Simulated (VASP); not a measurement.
# WS2 in VASP: notebook

WS2 is run at these levels: PBE+D3(BJ); tasks: single point.

Program: VASP 6.6.1. These are calculated values, not measurements. Logs are shortened: lines on timing, memory, paths and dates and some standing lists are left out, and cuts for length are marked.

### Step 1. The cell of the first run

The cell holds a slab with vacuum, 6 atoms: a = 3.160 Å, b = 3.160 Å, c = 23.804 Å, α = 90.00°, β = 90.00°, γ = 120.00°.

### Step 2. Single point, PBE+D3(BJ)

INCAR reads:

```
PREC = Accurate
ENCUT = 400
EDIFF = 1E-6
ISMEAR = 0
SIGMA = 0.05
LREAL = F
LASPH = T
NELM = 120
ALGO = Normal
ISIF = 2
LWAVE = F
LCHARG = F
LDIPOL = T
IDIPOL = 3
DIPOL = 0.5 0.5 0.383
GGA = PE
IVDW = 12
NBANDS = 35
GGA_COMPAT = F
NELMDL = -8
```

KPOINTS reads:

```
regular mesh
0
Gamma
  9 9 1
```

POSCAR reads:

```
WS2
1.0
    3.1595945778      0.0000000000      0.0000000000
   -1.5797972889      2.7362891701      0.0000000000
    0.0000000000      0.0000000000     23.8037625957
W S
2 4
Direct
    0.0000000000      0.0000000000      0.2552512707
    0.0000000000      0.0000000000      0.5111722106
    0.3333333333      0.6666666667      0.3214567977
    0.3333333333      0.6666666667      0.1890457436
    0.3333333333      0.6666666667      0.5773777377
    0.3333333333      0.6666666667      0.4449666835
```

Potentials or basis: VASP PAW PBE potentials, release 64 (W_sv, S).

Run with:

```sh
cat potpaw_PBE.64/W_sv/POTCAR potpaw_PBE.64/S/POTCAR > POTCAR
mpirun -np 1 vasp_std > vasp.out
```

OUTCAR:

```text
PREC = Accurate
   ENCUT = 400
   EDIFF = 1E-6
   ISMEAR = 0
   LREAL = F
   LASPH = T
   NELM = 120
   ISIF = 2
   GGA = PE
   IVDW = 12
   NELMDL = -8
 IVDW          = 12

 ion  position               nearest neighbor table
   1  0.000  0.000  0.255-   3 2.41   3 2.41   3 2.41   4 2.41   4 2.41   4 2.41
   2  0.000  0.000  0.511-   5 2.41   6 2.41   5 2.41   6 2.41   5 2.41   6 2.41
   3  0.333  0.667  0.321-   1 2.41   1 2.41   1 2.41
   4  0.333  0.667  0.189-   1 2.41   1 2.41   1 2.41
   5  0.333  0.667  0.577-   2 2.41   2 2.41   2 2.41
   6  0.333  0.667  0.445-   2 2.41   2 2.41   2 2.41

  LATTYP: Found a hexagonal cell.
 ALAT       =     3.1595945778
 C/A-ratio  =     7.5338028375

  Lattice vectors:

 A1 = (   3.1595945778,   0.0000000000,   0.0000000000)
 A2 = (  -1.5797972889,   2.7362891701,   0.0000000000)
 A3 = (   0.0000000000,   0.0000000000,  23.8037625957)

Analysis of symmetry for initial positions (statically):
=====================================================================
 Subroutine PRICEL returns:
 Original cell was already a primitive cell.

 Routine SETGRP: Setting up the symmetry group for a
 hexagonal supercell.

 Subroutine GETGRP returns: Found 12 space group operations
 (whereof  6 operations were pure point group operations)
 out of a pool of 24 trial point group operations.

The static configuration has the point symmetry C_3v.
 The point group associated with its full space group is D_3h.

Analysis of symmetry for dynamics (positions and initial velocities):
=====================================================================
 Subroutine PRICEL returns:
 Original cell was already a primitive cell.

 Routine SETGRP: Setting up the symmetry group for a
 hexagonal supercell.

 Subroutine GETGRP returns: Found 12 space group operations
 (whereof  6 operations were pure point group operations)
 out of a pool of 24 trial point group operations.

The dynamic configuration has the point symmetry C_3v.
 The point group associated with its full space group is D_3h.

 Subroutine INISYM returns: Found 12 space group operations
 (whereof  6 operations are pure point group operations),
 and found     1 'primitive' translations

----------------------------------------------------------------------------------------

                                     Primitive cell

  volume of cell :     205.7970

  direct lattice vectors                    reciprocal lattice vectors
     3.159594578  0.000000000  0.000000000     0.316496302  0.182729225  0.000000000
    -1.579797289  2.736289170  0.000000000     0.000000000  0.365458450  0.000000000
     0.000000000  0.000000000 23.803762596     0.000000000  0.000000000  0.042010165

  length of vectors
     3.159594578  3.159594578 23.803762596     0.365458450  0.365458450  0.042010165

  position of ions in fractional coordinates (direct lattice)
     0.000000000  0.000000000  0.255251271
     0.000000000  0.000000000  0.511172211
     0.333333333  0.666666667  0.321456798
     0.333333333  0.666666667  0.189045744
     0.333333333  0.666666667  0.577377738
     0.333333333  0.666666667  0.444966683

  ion indices of the primitive-cell ions
   primitive index   ion index
                 1           1
                 2           2
                 3           3
                 4           4
                 5           5
                 6           6

----------------------------------------------------------------------------------------

 KPOINTS: regular mesh

Automatic generation of k-mesh.
 Grid dimensions read from file:
 generate k-points for:    9    9    1

 Generating k-lattice:

  Cartesian coordinates                     Fractional coordinates (reciprocal lattice)
     0.035166256  0.020303247  0.000000000     0.111111111  0.000000000  0.000000000
     0.000000000  0.040606494  0.000000000     0.000000000  0.111111111  0.000000000
     0.000000000  0.000000000  0.042010165     0.000000000  0.000000000  1.000000000

  Length of vectors
     0.040606494  0.040606494  0.042010165

  Shift w.r.t. Gamma in fractional coordinates (k-lattice)
     0.000000000  0.000000000  0.000000000

 Subroutine IBZKPT returns following result:
 ===========================================

 Found     12 irreducible k-points:

 Following reciprocal coordinates:
            Coordinates               Weight
  0.000000  0.000000  0.000000      1.000000
  0.111111  0.000000  0.000000      6.000000
  0.222222  0.000000  0.000000      6.000000
  0.333333  0.000000  0.000000      6.000000
  0.444444  0.000000  0.000000      6.000000
  0.111111  0.111111  0.000000      6.000000
  0.222222  0.111111  0.000000     12.000000
  0.333333  0.111111  0.000000     12.000000
  0.444444  0.111111  0.000000      6.000000
  0.222222  0.222222  0.000000      6.000000
  0.333333  0.222222  0.000000     12.000000
  0.333333  0.333333  0.000000      2.000000
   k-points           NKPTS =     12   k-points in BZ     NKDIM =     12   number of bands    NBANDS=     35
   number of dos      NEDOS =    301   number of ions     NIONS =      6
   total plane-waves  NPLWV =  92160
   dimension x,y,z NGX =    24 NGY =   24 NGZ =  160
   dimension x,y,z NGXF=    48 NGYF=   48 NGZF=  320
   ions per type =               2   4
   NGX,Y,Z   is equivalent  to a cutoff of  12.63, 12.63, 11.17 a.u.
   NGXF,Y,Z  is equivalent  to a cutoff of  25.26, 25.26, 22.35 a.u.
 SYSTEM =  unknown system
   PREC   = accura    normal or accurate (medium, high low for compatibility)
   ISTART =      0    job   : 0-new  1-cont  2-samecut
   ICHARG =      2    charge: 1-file 2-atom 10-const
   ISPIN  =      1    spin polarized calculation?
   LNONCOLLINEAR =      F non collinear calculations
   LSORBIT =      F    spin-orbit coupling
   LASPH  =      T    aspherical Exc in radial PAW
   ENCUT  =  400.0 eV  29.40 Ry    5.42 a.u.   5.15  5.15 38.82*2*pi/ulx,y,z
   NELM   =    120;   NELMIN=  2; NELMDL= -8     # of ELM steps
   EDIFF  = 0.1E-05   stopping-criterion for ELM
   LREAL  =      F    real-space projection
   EDIFFG = 0.1E-04   stopping-criterion for IOM
   NSW    =      0    number of steps for IOM
   IBRION =     -1    ionic relax: 0-MD 1-quasi-New 2-CG
   NFREE  =      0    steps in history (QN), initial steepest desc. (CG)
   ISIF   =      2    stress and relaxation
   ISYM   =      2    0-nonsym 1-usesym 2-fastsym
   POTIM  = 0.5000    time-step for ionic-motion
   TEBEG  =    0.0;   TEEND  =   0.0 temperature during run
   PSTRESS=    0.0 pullay stress
   NELECT =      52.0000    total number of electrons
   NUPDOWN=      -1.0000    fix difference up-down
   EMIN   =  10.00;   EMAX   =-10.00  energy-range for DOS
   EFERMI =   0.00;   METHOD = LEGACY
   ISMEAR =     0;   SIGMA  =   0.05  broadening in eV -4-tet -1-fermi 0-gaus
   EFERMI_NEDOS =   21; number of points for ismear=-14 and -15
   IALGO  =     38    algorithm
   IMIX   =      4    mixing-type and parameters
     AMIX     =   0.40;   BMIX     =  1.00
     AMIX_MAG =   1.60;   BMIX_MAG =  1.00
  volume/ion in A,a.u.               =      34.30       231.46
  Fermi-wavevector in a.u.,A,eV,Ry     =   1.034974  1.955818 14.574181  1.071172
  Thomas-Fermi vector in A             =   2.169295
   LORBIT       =      0    0 simple, 1 ext, 2 COOP (PROOUT), +10 PAW based schemes
   GGA     = PE    functional components
   LHFCALC =     F    Hartree Fock is set to
   AEXX    =    0.0000 exact exchange contribution
   IVDW    =    12    specifies the selected vdW correction
   LEPSILON=     F    determine dielectric tensor
   LRPA    =     F    only Hartree local field effects (RPA)
 non-spin polarized calculation
 Gauss-broadening in eV      SIGMA  =   0.05
  energy-cutoff  :      400.00
  volume of cell :      205.80
 maximum number of plane-waves:      3765
 NGX is ok and might be reduce to    24
   NGX = 11   NGY = 11   NGZ = 77

 dipolmoment           0.000000      0.000000      0.000013 electrons x Angstroem

 number of electron      51.9999996 magnetization

 dipolmoment           0.000000      0.000000     -0.000008 electrons x Angstroem

 Free energy of the ion-electron system (eV)
  ---------------------------------------------------
  ext. energy  EPLUGINS =         0.00000000
  ---------------------------------------------------
  free energy    TOTEN  =       -47.02756931 eV

  energy without entropy =      -47.02756931  energy(sigma->0) =      -47.02756931

 E-fermi :   1.6514     XC(G=0):  -6.0805

 val. band max:        1.4180632676   @ k =   0.0000   0.0000   0.0000
 cond. band min:       2.6373458793   @ k =   0.2222   0.1111   0.0000
 fundamental gap:      1.2192826117
 Fermi energy:         1.6513954588

 k-point     1 :       0.0000    0.0000    0.0000
  band No.  band energies     occupation
      1     -73.1808      2.00000
      2     -73.1807      2.00000
      3     -37.4388      2.00000
      4     -37.4388      2.00000
      5     -37.2548      2.00000
      6     -37.2548      2.00000
[... 27 lines left out ...]
     34       3.9748      0.00000
     35       5.8858      0.00000

 k-point     2 :       0.1111    0.0000    0.0000
  band No.  band energies     occupation
      1     -73.1786      2.00000
      2     -73.1785      2.00000
      3     -37.4312      2.00000
      4     -37.4311      2.00000
      5     -37.2976      2.00000
      6     -37.2976      2.00000
[... 27 lines left out ...]
     34       4.1802      0.00000
     35       6.2525      0.00000

 k-point     3 :       0.2222    0.0000    0.0000
  band No.  band energies     occupation
      1     -73.1731      2.00000
      2     -73.1730      2.00000
      3     -37.4116      2.00000
      4     -37.4116      2.00000
      5     -37.4045      2.00000
      6     -37.4045      2.00000
[... 27 lines left out ...]
     34       4.8900      0.00000
     35       6.9528      0.00000

 k-point     4 :       0.3333    0.0000    0.0000
  band No.  band energies     occupation
      1     -73.1668      2.00000
      2     -73.1668      2.00000
      3     -37.5238      2.00000
      4     -37.5238      2.00000
      5     -37.3893      2.00000
      6     -37.3893      2.00000
[... 27 lines left out ...]
     34       5.4343      0.00000
     35       7.1830      0.00000

 k-point     5 :       0.4444    0.0000    0.0000
  band No.  band energies     occupation
      1     -73.1628      2.00000
      2     -73.1627      2.00000
      3     -37.6004      2.00000
      4     -37.6003      2.00000
      5     -37.3747      2.00000
      6     -37.3746      2.00000
[... 27 lines left out ...]
     34       5.6740      0.00000
     35       5.9361      0.00000

 k-point     6 :       0.1111    0.1111    0.0000
  band No.  band energies     occupation
      1     -73.1747      2.00000
      2     -73.1747      2.00000
      3     -37.4175      2.00000
      4     -37.4175      2.00000
      5     -37.3687      2.00000
      6     -37.3686      2.00000
[... 27 lines left out ...]
     34       4.8620      0.00000
     35       6.7573      0.00000

 k-point     7 :       0.2222    0.1111    0.0000
  band No.  band energies     occupation
      1     -73.1689      2.00000
      2     -73.1688      2.00000
      3     -37.4729      2.00000
      4     -37.4728      2.00000
      5     -37.3966      2.00000
      6     -37.3965      2.00000
[... 27 lines left out ...]
     34       5.5631      0.00000
     35       7.6097      0.00000

 k-point     8 :       0.3333    0.1111    0.0000
  band No.  band energies     occupation
      1     -73.1637      2.00000
      2     -73.1637      2.00000
      3     -37.5626      2.00000
      4     -37.5625      2.00000
      5     -37.3781      2.00000
      6     -37.3781      2.00000
[... 27 lines left out ...]
     34       5.7476      0.00000
     35       6.8243      0.00000

 k-point     9 :       0.4444    0.1111    0.0000
  band No.  band energies     occupation
      1     -73.1617      2.00000
      2     -73.1616      2.00000
      3     -37.5976      2.00000
      4     -37.5975      2.00000
      5     -37.3708      2.00000
      6     -37.3708      2.00000
[... 27 lines left out ...]
     34       5.5079      0.00000
     35       5.9012      0.00000

 k-point    10 :       0.2222    0.2222    0.0000
  band No.  band energies     occupation
      1     -73.1641      2.00000
      2     -73.1641      2.00000
      3     -37.5305      2.00000
      4     -37.5304      2.00000
      5     -37.3795      2.00000
      6     -37.3794      2.00000
[... 27 lines left out ...]
     34       6.0713      0.00000
     35       7.5663      0.00000

 k-point    11 :       0.3333    0.2222    0.0000
  band No.  band energies     occupation
      1     -73.1610      2.00000
      2     -73.1609      2.00000
      3     -37.5580      2.00000
      4     -37.5579      2.00000
      5     -37.4232      2.00000
      6     -37.4232      2.00000
[... 27 lines left out ...]
     34       6.2896      0.00000
     35       6.6218      0.00000

 k-point    12 :       0.3333    0.3333    0.0000
  band No.  band energies     occupation
      1     -73.1599      2.00000
      2     -73.1598      2.00000
      3     -37.5208      2.00000
      4     -37.5207      2.00000
      5     -37.4865      2.00000
      6     -37.4864      2.00000
[... 27 lines left out ...]
     34       6.7341      0.00000
     35       6.7458      0.00000

------------------------ aborting loop because EDIFF is reached ----------------------------------------

 vacuum level on the upper side and lower side of the slab       (xc-potential included)        -0.216        -0.218

 Edisp (eV)   -2.21262

 E8    (eV) :    -0.9606

  FORCE on cell =-STRESS in cart. coord.  units (eV):
  Direction    XX          YY          ZZ          XY          YZ          ZX
  --------------------------------------------------------------------------------------
  -------------------------------------------------------------------------------------
  Total      -0.21315    -0.21315     2.22064     0.00000     0.00000     0.00000
  in kB      -1.65944    -1.65944    17.28817     0.00000     0.00000     0.00000
  external pressure =        4.66 kB  Pullay stress =        0.00 kB

 VOLUME and BASIS-vectors are now :
 -----------------------------------------------------------------------------
  energy-cutoff  :      400.00
  volume of cell :      205.80
      direct lattice vectors                 reciprocal lattice vectors
     3.159594578  0.000000000  0.000000000     0.316496302  0.182729225  0.000000000
    -1.579797289  2.736289170  0.000000000     0.000000000  0.365458450  0.000000000
     0.000000000  0.000000000 23.803762596     0.000000000  0.000000000  0.042010165

 POSITION                                       TOTAL-FORCE (eV/Angst)
 -----------------------------------------------------------------------------------
      0.00000      0.00000      6.07594         0.000000     -0.000000     -0.038234
      0.00000      0.00000     12.16782        -0.000000     -0.000000      0.038234
     -0.00000      1.82419      7.65188         0.000000     -0.000000     -0.660721
     -0.00000      1.82419      4.50000        -0.000000     -0.000000     -0.012988
     -0.00000      1.82419     13.74376        -0.000000     -0.000000      0.012988
     -0.00000      1.82419     10.59188         0.000000      0.000000      0.660721
 -----------------------------------------------------------------------------------
    total drift:                                0.000000     -0.000000     -0.000449

  FREE ENERGIE OF THE ION-ELECTRON SYSTEM (eV)
  ---------------------------------------------------
  free  energy   TOTEN  =       -49.2401865069 eV

  energy  without entropy=      -49.2401865069  energy(sigma->0) =      -49.24018651

 vacuum level on the upper side and lower side of the slab         6.322         6.320
```

It took 50 s on 1 thread of Intel Xeon Platinum 8559C (Emerald Rapids), shared host; peak memory 0.31 GiB.

What came out:

```
Free energy                : -49.2402 eV
Largest force              : 0.661 eV/Å
Band gap on the k mesh     : 1.22 eV, indirect (least direct gap 1.87 eV)
Dispersion energy per atom : -0.369 eV
```

Forces on the atoms (eV/Å):
```
W    0.000  0.000 -0.038
W    0.000  0.000  0.038
S    0.000  0.000 -0.661
S    0.000  0.000 -0.013
S    0.000  0.000  0.013
S    0.000  0.000  0.661
```

Caveat: spin-orbit coupling is left out, which moves the levels of the heavy elements.

### Step 3. Single point, PBE+D3(BJ)

INCAR reads:

```
SYSTEM = WS2
ALGO = Normal
DIPOL = 0.5 0.5 0.394
EDIFF = 1E-6
ENCUT = 400
GGA = PE
GGA_COMPAT = .FALSE.
IDIPOL = 3
ISIF = 2
ISMEAR = 0
IVDW = 12
LASPH = .TRUE.
LCHARG = .FALSE.
LDIPOL = .TRUE.
LREAL = .FALSE.
LWAVE = .FALSE.
NBANDS = 35
NELM = 120
NELMDL = -8
PREC = Accurate
SIGMA = 0.05
```

KPOINTS reads:

```
k-points
0
G
  9 9 1
  0 0 0
```

POSCAR reads:

```
WS2
1.0
    3.1595945778      0.0000000000      0.0000000000
   -1.5797972889      2.7362891701      0.0000000000
    0.0000000000      0.0000000000     23.8037625957
W S
2 4
Direct
    0.0000000000      0.0000000000      0.2552512707
    0.0000000000      0.0000000000      0.5330174965
    0.3333333333      0.6666666667      0.3214567977
    0.3333333333      0.6666666667      0.1890457436
    0.3333333333      0.6666666667      0.5992230236
    0.3333333333      0.6666666667      0.4668119695
```

Potentials or basis: VASP PAW PBE potentials, release 64 (W_sv, S).

Run with:

```sh
cat potpaw_PBE.64/W_sv/POTCAR potpaw_PBE.64/S/POTCAR > POTCAR
mpirun -np 1 vasp_std > vasp.out
```

Run time: 47 s. Hardware: 1 thread of Intel Xeon Platinum 8559C (Emerald Rapids), shared host; peak memory 0.31 GiB.

Results (log left out):

* Free energy: -49.3884 eV
* Largest force: 0.056 eV/Å
* Band gap on the k mesh: 1.71 eV, indirect (least direct gap 1.90 eV)
* Dispersion energy per atom: -0.352 eV

Forces in eV/Å, atoms in the order of the input:
```
W    0.000  0.000  0.027
W    0.000  0.000 -0.027
S    0.000  0.000 -0.056
S    0.000  0.000 -0.001
S    0.000  0.000  0.001
S    0.000  0.000  0.056
```

Levels at points of the mesh, in eV from the valence-band top:
```tsv
k point	band 23	band 24	band 25	band 26	band 27	band 28	band 29	band 30
(0.00, 0.00, 0.00)	-1.77	-1.77	-0.53	0.00	2.70	2.70	2.74	2.74
```

Caveat: spin-orbit coupling is left out, which moves the levels of the heavy elements.

(Continued in part 2 of 3.)
